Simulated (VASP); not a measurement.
## Rb: relaxation of shape and atoms at fixed volume with PBE

Crystal: Rb.

```
CELL_PARAMETERS angstrom
4.18241 0.00000 0.00000
-2.09120 3.62207 0.00000
0.00000 0.00000 13.28966
ATOMIC_POSITIONS crystal
Rb 0.00000 0.00000 0.00000
Rb 0.00000 0.00000 0.50000
Rb 0.33333 0.66667 0.25000
Rb 0.66667 0.33333 0.75000
```

This isn't the form of Rb at room conditions, which is bcc.

```json
{"Program": "VASP 6.6.1", "Task": "relaxation of shape and atoms at fixed volume", "Functional": "PBE", "Potentials or basis": "VASP PAW PBE potentials, release 64 (Rb_sv)", "Cutoff": "600 eV", "k mesh": "6 × 6 × 4", "Occupations": "fermi-dirac, width 0.05 eV", "Spin": "no spin polarisation", "Dipole correction": "no", "Further INCAR settings": "ALGO = Normal; EDIFF = 1e-07; IBRION = 2; EDIFFG = -0.005; NSW = 50; ISIF = 4"}
```

```yaml
Energy_gained_by_relaxing: 0.2 meV/atom
Ionic_steps: 5
Pressure_after_relaxing: 4.9 GPa
Band_gap_on_the_k_mesh: zero (bands 18 and 19 overlap by 2.58 eV)
```

The path:
```
step  energy change (eV)  largest force (eV/Å)  pressure (GPa)  volume (Å³)
   1              0.0000                0.0000            4.88       201.32
   2             -0.0003                0.0000            4.88       201.32
   3             -0.0008                0.0000            4.88       201.32
   4             -0.0006                0.0000            4.87       201.32
   5             -0.0009                0.0000            4.87       201.32
```

Final structure:
```yaml
crystal:
  lattice:
    - [4.16274, 0.00000, 0.00000]
    - [-2.08137, 3.60504, 0.00000]
    - [0.00000, 0.00000, 13.41557]
  atoms:
    - { symbol: Rb, position: [0.00000, 0.00000, 0.00000] }
    - { symbol: Rb, position: [0.00000, 0.00000, 0.50000] }
    - { symbol: Rb, position: [0.33333, 0.66667, 0.25000] }
    - { symbol: Rb, position: [0.66667, 0.33333, 0.75000] }
```

Levels at points of the mesh, in eV from the Fermi level:
```
           k point  band 16  band 17  band 18  band 19  band 20  band 21
(0.00, 0.00, 0.00)   -12.71    -2.79    -1.63    -1.63    -0.10     1.50
(0.50, 0.00, 0.00)   -12.79    -0.10    -0.01     0.29     0.34     1.15
(0.00, 0.00, 0.50)   -12.73    -2.47    -2.47    -0.63    -0.63     1.82
(0.50, 0.00, 0.50)   -12.81     0.04     0.04     0.19     0.19     1.26
```

It took 10 min on 1 thread of AMD EPYC 7R43 64-Core Processor (Zen 3) (shared host), peak memory 0.37 GiB.
